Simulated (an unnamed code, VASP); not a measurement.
AlIn2N3 in VASP and in the unnamed code

```
Al In N
1.0
     5.24631   -3.01925    0.00000
     5.24631    3.01925    0.00000
     0.00000    0.00000    5.60837
Al In N
2 4 6
Direct
  0.34130 0.65870 0.98906
  0.65870 0.34130 0.48906
  0.98987 0.33465 0.98777
  0.66535 0.01013 0.98777
  0.01013 0.66535 0.48777
  0.33465 0.98987 0.48777
  0.96959 0.33354 0.38406
  0.66646 0.03041 0.38406
  0.03041 0.66646 0.88406
  0.33354 0.96959 0.88406
  0.36612 0.63388 0.33927
  0.63388 0.36612 0.83927
```

Change from the starting cell: equal strain along all axes, cell held, atoms relaxed: +3.0 %.

Alike in both runs: functional PBEsol; k mesh 6 × 6 × 6; occupations gaussian, width 0.02 eV; no spin polarisation.

The unnamed code relaxed the structure, and its values are those at the end. VASP's run is a single point on that final structure, the one shown.

|  | VASP | unnamed code |
| --- | --- | --- |
| version | VASP 6.6.1 | unnamed code |
| potentials or method | VASP PAW PBE potentials, release 64 (Al, In_d, N) | scalar-relativistic, plane waves, PAW |
| plane-wave cutoff (eV) | 520 | 420 |
| valence electrons in the cell | 88 | 88 |

VASP gave:

- gap on the k mesh at the Fermi level (eV): 0.59
- least direct gap on the mesh (eV): 0.59
- pressure (GPa): -11.3
- rms of the force components (eV/Å): 0.011

Q: What did the unnamed code give for the same quantities?

A: gap on the k mesh at the Fermi level (eV): 0.59; least direct gap on the mesh (eV): 0.59; pressure (GPa): -11.4; rms of the force components (eV/Å): 0.001.

VASP's potentials were made for PBE, not for PBEsol. The unnamed code's warnings: stress scf threshold loose.

Run times:

|  | VASP | unnamed code |
| --- | --- | --- |
| wall time | not given | 63 s |
| run on | 1 core | 2 threads |
| processor | Intel Xeon Platinum 8259CL (Skylake/Cascade Lake) | Intel Xeon Platinum 8488C (Sapphire Rapids) |
| launch command | `mpirun -np 1 vasp_std > vasp.out` | `dft run input.yaml --threads 2 --pin off --max-ram 5120MiB --backend cpu --events-out ev --progress --plain --runs-dir out` |

Each run was timed once on a shared host, so it is rough. The unnamed code's time covers its whole relaxation, of 4 steps. The unnamed code was a development build. These times show the scale of the cost.
